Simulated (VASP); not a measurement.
# SiC3 (P1) in VASP: single point with r2SCAN

Aim: the single point of SiC3 with r2SCAN.

Program: VASP 6.6.1. These are calculated values, not measurements. Logs are shortened: lines on timing, memory, paths and dates and some standing lists are left out, and cuts for length are marked.

## (1) The cell of the first run

The typed cell holds 32 atoms: a = 5.632 Å, b = 5.632 Å, c = 8.237 Å, α = 90.00°, β = 90.00°, γ = 90.00°.

## (2) Single point, r2SCAN

Input file POSCAR:

```
SiC3
1.0
    5.6319600000      0.0000000000      0.0000000000
    0.0000000000      5.6319600000      0.0000000000
    0.0000000000      0.0000000000      8.2373610000
C Si
24 8
Direct
    0.2496308568     -0.0066106648      0.3945812257
    0.2518899282      0.2511093829      0.0045960108
    0.0013512170      0.2456780588      0.0984309174
    0.2515967798      0.0025561261      0.8944914518
    0.2522583612      0.2240125995      0.5031987793
   -0.0074771483      0.2377966108      0.6124134902
    0.2486079447      0.5015889673      0.3941694433
    0.2399436431      0.7464820418      0.0068842436
    0.0063736248      0.7402479776      0.1033406209
    0.2405500039      0.5112891427      0.8853915714
    0.2509568605      0.7468469236      0.4981476470
    0.0041585878      0.7323434470      0.5984255152
    0.7567649628      0.0127112053      0.3839620480
    0.7466061549      0.2538670374     -0.0121235430
    0.4959777768      0.2806140313      0.1011839836
    0.7619938707     -0.0007125406      0.8906261362
    0.7603365436      0.2462796256      0.4916981300
    0.5099320663      0.2409475564      0.6149592084
    0.7461185804      0.5007606588      0.3816138445
    0.7622777861      0.7525682001      0.0037837361
    0.4795250676      0.7842133112      0.1091033888
    0.7442362872      0.5043657981      0.8944685076
    0.7557532369      0.7382538228      0.4886876999
    0.5071902144      0.7484579081      0.5939946058
    0.0063501871     -0.0087243162      0.2493098214
   -0.0044062813     -0.0167684074      0.7423446660
   -0.0030284306      0.4911487297      0.2506528486
   -0.0154060043      0.5016846711      0.7511077880
    0.4995543292      0.0350416196      0.2469318754
    0.5071699728     -0.0060950362      0.7484478342
    0.5025626958      0.5208973430      0.2479296464
    0.4988265187      0.5094148396      0.7522875348
```

Input file INCAR.step1:

```
SYSTEM = SiC3
PREC = Accurate ; ENCUT = 520
ISMEAR = -1 ; SIGMA = 0.086
LREAL = Auto ; LASPH = .TRUE.
NELM = 80 ; NBANDS = 86
GGA = PE ; ALGO = Normal
EDIFF = 1E-4 ; LWAVE = .TRUE.
LCHARG = .FALSE.
```

Input file INCAR.step2:

```
SYSTEM = SiC3
PREC = Accurate ; ENCUT = 520
EDIFF = 1E-7 ; ISMEAR = -1
SIGMA = 0.086 ; LREAL = Auto
LASPH = .TRUE. ; NELM = 80
ALGO = Normal ; ISIF = 2
LWAVE = .FALSE. ; LCHARG = .FALSE.
METAGGA = R2SCAN ; LMIXTAU = .TRUE.
NBANDS = 86 ; ISTART = 1
```

Input file KPOINTS:

```
regular mesh
0
G
  2 2 2
  0 0 0
```

Potentials or basis: VASP PAW PBE potentials, release 64 (C, Si).

Started as:

```console
> cat potpaw_PBE.64/C/POTCAR potpaw_PBE.64/Si/POTCAR > POTCAR
> cp INCAR.step1 INCAR
> mpirun -np 1 vasp_std > vasp.out
> cp INCAR.step2 INCAR
> mpirun -np 1 vasp_std > vasp.out
```

OUTCAR:

```text
SYSTEM = SiC3
   PREC = Accurate
   ENCUT = 520
   EDIFF = 1E-7
   ISMEAR = -1
   LREAL = Auto
   LASPH = .TRUE.
   NELM = 80
   ISIF = 2
   METAGGA = R2SCAN
   ISTART = 1

 ion  position               nearest neighbor table
   1  0.250  0.993  0.395-   5 1.58  11 1.63  25 1.82  29 1.87
   2  0.252  0.251  0.005-  15 1.60   3 1.61   4 1.67  10 1.77
   3  0.001  0.246  0.098-   2 1.61  14 1.70  27 1.87  25 1.90
   4  0.252  0.003  0.894-   2 1.67   8 1.72  30 1.88  26 1.91
   5  0.252  0.224  0.503-   1 1.58   6 1.72  18 1.72   7 1.80
   6  0.993  0.238  0.612-  17 1.64   5 1.72  26 1.79  28 1.88
[... 30 lines left out ...]
  31  0.503  0.521  0.248-  19 1.76  15 1.81   7 1.87  21 1.88  29 2.74  27 2.79  27 2.85  29 2.90

  32  0.499  0.509  0.752-  22 1.81  10 1.82  24 1.87  18 1.89  30 2.73  28 2.74  28 2.90  30 2.90

  LATTYP: Found a simple tetragonal cell.
 ALAT       =     5.6319600000
 C/A-ratio  =     1.4626099972

  Lattice vectors:

 A1 = (   5.6319600000,   0.0000000000,   0.0000000000)
 A2 = (   0.0000000000,   5.6319600000,   0.0000000000)
 A3 = (   0.0000000000,   0.0000000000,   8.2373610000)

Analysis of symmetry for initial positions (statically):
=====================================================================
 Subroutine PRICEL returns:
 Original cell was already a primitive cell.

 Routine SETGRP: Setting up the symmetry group for a
 simple tetragonal supercell.

 Subroutine GETGRP returns: Found  1 space group operations
 (whereof  1 operations were pure point group operations)
 out of a pool of 16 trial point group operations.

The static configuration has the point symmetry C_1 .

Analysis of symmetry for dynamics (positions and initial velocities):
=====================================================================
 Subroutine PRICEL returns:
 Original cell was already a primitive cell.

 Routine SETGRP: Setting up the symmetry group for a
 simple tetragonal supercell.

 Subroutine GETGRP returns: Found  1 space group operations
 (whereof  1 operations were pure point group operations)
 out of a pool of 16 trial point group operations.

The dynamic configuration has the point symmetry C_1 .

 Subroutine INISYM returns: Found  1 space group operations
 (whereof  1 operations are pure point group operations),
 and found     1 'primitive' translations

[... 141 lines left out ...]
   IBRION =     -1    ionic relax: 0-MD 1-quasi-New 2-CG
   NFREE  =      0    steps in history (QN), initial steepest desc. (CG)
   ISIF   =      2    stress and relaxation
   ISYM   =      2    0-nonsym 1-usesym 2-fastsym
   POTIM  = 0.5000    time-step for ionic-motion
   TEBEG  =    0.0;   TEEND  =   0.0 temperature during run
   PSTRESS=    0.0 pullay stress
   NELECT =     128.0000    total number of electrons
   NUPDOWN=      -1.0000    fix difference up-down
   EMIN   =  10.00;   EMAX   =-10.00  energy-range for DOS
   EFERMI =   0.00;   METHOD = LEGACY
   ISMEAR =    -1;   SIGMA  =   0.09  broadening in eV -4-tet -1-fermi 0-gaus
   EFERMI_NEDOS =   21; number of points for ismear=-14 and -15
   IALGO  =     38    algorithm
   IMIX   =      4    mixing-type and parameters
     AMIX     =   0.40;   BMIX     =  1.00
     AMIX_MAG =   1.60;   BMIX_MAG =  1.00
  volume/ion in A,a.u.               =       8.17        55.10
  Fermi-wavevector in a.u.,A,eV,Ry     =   1.290553  2.438791 22.660861  1.665526
  Thomas-Fermi vector in A             =   2.422377
   LORBIT       =      0    0 simple, 1 ext, 2 COOP (PROOUT), +10 PAW based schemes
   METAGGA = R2SCAN    functional components
   LHFCALC =     F    Hartree Fock is set to
   AEXX    =    0.0000 exact exchange contribution
   IVDW    =     0    specifies the selected vdW correction
   LEPSILON=     F    determine dielectric tensor
   LRPA    =     F    only Hartree local field effects (RPA)
 non-spin polarized calculation
  energy-cutoff  :      520.00
  volume of cell :      261.28
 maximum number of plane-waves:      7067
 NGX is ok and might be reduce to    42

 number of electron     128.0000002 magnetization

 Free energy of the ion-electron system (eV)
  ---------------------------------------------------
  ext. energy  EPLUGINS =         0.00000000
  ---------------------------------------------------
  free energy    TOTEN  =      -290.59986123 eV

  energy without entropy =     -290.59978409  energy(sigma->0) =     -290.59982266

 E-fermi :  10.0299     XC(G=0): -12.7295

 val. band max:        9.2632715488   @ k =   0.0000   0.0000   0.0000
 cond. band min:      10.7866083141   @ k =   0.0000   0.0000   0.0000
 fundamental gap:      1.5233367652
 Fermi energy:        10.0298711706

 k-point     1 :       0.0000    0.0000    0.0000
  band No.  band energies     occupation
      1     -10.4308      2.00000
      2      -9.3868      2.00000
      3      -7.6037      2.00000
      4      -7.4862      2.00000
      5      -7.3166      2.00000
      6      -6.9424      2.00000
[... 621 lines left out ...]
     75      14.9457      0.00000
     76      15.0633      0.00000
 [bands above 76 left out]

------------------------ aborting loop because EDIFF is reached ----------------------------------------

  FORCE on cell =-STRESS in cart. coord.  units (eV):
  Direction    XX          YY          ZZ          XY          YZ          ZX
  --------------------------------------------------------------------------------------
  -------------------------------------------------------------------------------------
  Total       -3.2844869     -6.7171983    -10.0554670     -0.0223248     -2.9890801     -1.7745259
  in kB      -20.1405301    -41.1899751    -61.6602961     -0.1368958    -18.3290901    -10.8814230
  external PRESSURE =     -40.9969338 kB  Pullay stress =       0.0000000 kB

 VOLUME and BASIS-vectors are now :
 -----------------------------------------------------------------------------
  energy-cutoff  :      520.00
  volume of cell :      261.28
      direct lattice vectors                 reciprocal lattice vectors
     5.631960000  0.000000000  0.000000000     0.177558079  0.000000000  0.000000000
     0.000000000  5.631960000  0.000000000     0.000000000  0.177558079  0.000000000
     0.000000000  0.000000000  8.237361000     0.000000000  0.000000000  0.121398103

 POSITION                                       TOTAL-FORCE (eV/Angst)
 -----------------------------------------------------------------------------------
      1.40591      5.59473      3.25031         0.690537      0.607558     -0.216854
      1.41863      1.41424      0.03786        -0.857652      0.464594     -2.382612
      0.00761      1.38365      0.81081         0.112833     -0.023530      1.887673
      1.41698      0.01440      7.36825        -0.058657     -0.589185     -1.134767
      1.42071      1.26163      4.14503        -0.244965      2.445325      0.958051
      5.58985      1.33926      5.04467         0.511413      0.913105     -1.631362
[... 24 lines left out ...]
      2.83041      2.93367      2.04229        -2.135576      0.616372     -0.614453
      2.80937      2.86900      6.19686        -0.624006     -0.892259     -1.579934
 -----------------------------------------------------------------------------------
    total drift:                                0.030493      0.013655     -0.013462

  FREE ENERGIE OF THE ION-ELECTRON SYSTEM (eV)
  ---------------------------------------------------
  free  energy   TOTEN  =      -290.5998612277 eV

  energy  without entropy=     -290.5997840897  energy(sigma->0) =     -290.59982266
```

OUTCAR.step1:

```text
SYSTEM = SiC3
   PREC = Accurate
   ENCUT = 520
   ISMEAR = -1
   LREAL = Auto
   LASPH = .TRUE.
   NELM = 80
[... 937 lines left out ...]
      5.58985      1.33926      5.04467         0.508292      0.925672     -1.884386
[... 24 lines left out ...]
      2.83041      2.93367      2.04229        -2.094429      0.645454     -0.616361
      2.80937      2.86900      6.19686        -0.596746     -0.825080     -1.560157
 -----------------------------------------------------------------------------------
    total drift:                                0.028764      0.012710     -0.012552

  FREE ENERGIE OF THE ION-ELECTRON SYSTEM (eV)
  ---------------------------------------------------
  free  energy   TOTEN  =      -245.6492836048 eV

  energy  without entropy=     -245.6489439413  energy(sigma->0) =     -245.64911377
```

It took 30 min on 1 thread of Intel Xeon 8259CL, shared host; peak memory 0.39 GiB.

What came out:

```
Free energy            : -290.5999 eV
Pressure               : -4.1 GPa
Largest force          : 3.139 eV/Å
Band gap on the k mesh : 1.52 eV
```

Forces on the atoms (eV/Å):
```
C    0.691  0.608 -0.217
C   -0.858  0.465 -2.383
C    0.113 -0.024  1.888
C   -0.059 -0.589 -1.135
C   -0.245  2.445  0.958
C    0.511  0.913 -1.631
C    0.357 -0.940 -1.010
C    1.083  1.397 -2.374
C   -1.118  0.572  1.878
C    0.633 -0.381  1.458
C    0.612 -0.852 -0.546
C   -0.772  1.332  0.383
C   -0.715 -0.844  0.123
C    0.861 -0.057  1.558
C    0.264 -1.437  0.097
C   -1.651 -0.604  0.106
C   -0.907  0.027  1.729
C   -0.536  1.456 -1.723
C    0.970 -0.285  1.886
C   -1.249  0.504 -0.930
C    1.674 -2.524  0.825
C   -0.033  0.462 -0.082
C   -0.585  1.145  0.525
C   -0.099 -0.368  1.993
Si  -0.248  0.891 -1.469
Si   1.552  0.987  1.197
Si   1.451 -0.077 -1.242
Si   1.675 -1.512 -0.963
Si  -0.209 -1.758  0.454
Si  -0.405 -0.678  0.841
Si  -2.136  0.616 -0.614
Si  -0.624 -0.892 -1.580
```

Caveat: the k points lie up to 0.56 Å⁻¹ apart; the atoms stand as in a frame of molecular dynamics; the PAW data sets were made with another functional, which shifts forces and pressure a little.
